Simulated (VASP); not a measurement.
**YMnO3: single point with LDA+U**

YMnO3:

```
Y Mn O
1.0
     3.63011    0.00000    0.00000
    -1.81506    3.14377    0.00000
     0.00000    0.00000   11.35350
Y Mn O
2 2 6
Direct
  0.00000 0.00000 0.00000
  0.00000 0.00000 0.50000
  0.33333 0.66667 0.25000
  0.66667 0.33333 0.75000
  0.00000 0.00000 0.25000
  0.00000 0.00000 0.75000
  0.33333 0.66667 0.08707
  0.66667 0.33333 0.58707
  0.33333 0.66667 0.41293
  0.66667 0.33333 0.91293
```

```yaml
Program: VASP 6.6.1
Task: single point
Functional: LDA
Potentials_or_basis: VASP PAW LDA potentials, release 64 (Y_sv, Mn_pv, O)
Cutoff: 520 eV
k_mesh: 6 × 6 × 2
Occupations: gaussian, width 0.05 eV
Spin: collinear spin, ferromagnetic start
Starting_moments: "[0.0, 0.0, 4.0, 4.0, 0.0, 0.0, 0.0, 0.0, 0.0, 0.0] μB"
Hubbard_terms: Mn d U = 1.0 eV
```

```
Pressure                                              : -11.8 GPa
Largest force                                         : 0.636 eV/Å
Band gap on the k mesh                                : zero (filled and empty bands touch)
Net moment                                            : 8.00 μB per cell
Site moments                                          : Y +0.04; Mn +3.66; O +0.05, +0.03 (each value once) μB
Valence electrons inside the program's atomic spheres : Y 9.69; Mn 11.52; O 4.91, 5.04 (each value once)
```

Forces in eV/Å, atoms in the order of the input:
```
Y    0.000  0.000  0.000
Y    0.000  0.000  0.000
Mn   0.000  0.000  0.000
Mn   0.000  0.000  0.000
O    0.000  0.000  0.000
O    0.000  0.000  0.000
O    0.000  0.000 -0.636
O    0.000  0.000 -0.636
O    0.000  0.000  0.636
O    0.000  0.000  0.636
```

Stress tensor (GPa, compression positive):
```
-12.73   0.00   0.00
  0.00 -12.73   0.00
  0.00   0.00 -10.02
```

Levels at points of the mesh, in eV from the Fermi level:
Spin up:
```csv
k point,band 42,band 43,band 44,band 45,band 46,band 47,band 48,band 49,band 50,band 51
"(0.00, 0.00, 0.00)",-1.31,-0.85,-0.74,-0.03,-0.03,0.02,0.02,2.93,3.70,3.70
"(0.50, 0.00, 0.00)",-1.75,-1.62,-1.53,-1.49,-1.31,0.79,1.18,3.31,3.40,4.09
"(0.00, 0.00, 0.50)",-1.70,-0.79,-0.79,0.00,0.00,0.00,0.00,3.61,3.61,3.77
"(0.50, 0.00, 0.50)",-1.78,-1.54,-1.54,-1.50,-1.50,1.02,1.02,3.37,3.37,4.60
```
Spin down:
```
           k point  band 35  band 36  band 37  band 38  band 39  band 40  band 41  band 42
(0.00, 0.00, 0.00)    -2.86    -2.76    -2.76    -2.04     1.05     1.09     1.30     1.30
(0.50, 0.00, 0.00)    -3.05    -2.77    -2.26    -2.12     1.07     1.08     1.54     1.64
(0.00, 0.00, 0.50)    -3.02    -3.02    -2.44    -2.44     1.09     1.09     1.56     1.56
(0.50, 0.00, 0.50)    -2.89    -2.89    -2.26    -2.26     1.07     1.07     1.59     1.59
```

Eigenvalues of the final occupation matrices:
```
    site  spin  trace               eigenvalues
site 3 d     1   4.26  0.52 0.92 0.92 0.95 0.95
site 3 d     2   0.66  0.09 0.09 0.10 0.10 0.29
site 4 d     1   4.26  0.52 0.92 0.92 0.95 0.95
site 4 d     2   0.66  0.09 0.09 0.10 0.10 0.29
```

Run time: 4.9 min on 1 thread of Intel Xeon 8481C (shared host), peak memory 0.32 GiB.

Caveat: the cell stands under tension; the run started ferromagnetic, and an antiferromagnetic order may lie lower in energy. The state reached can hang on the start; a lower one may exist.
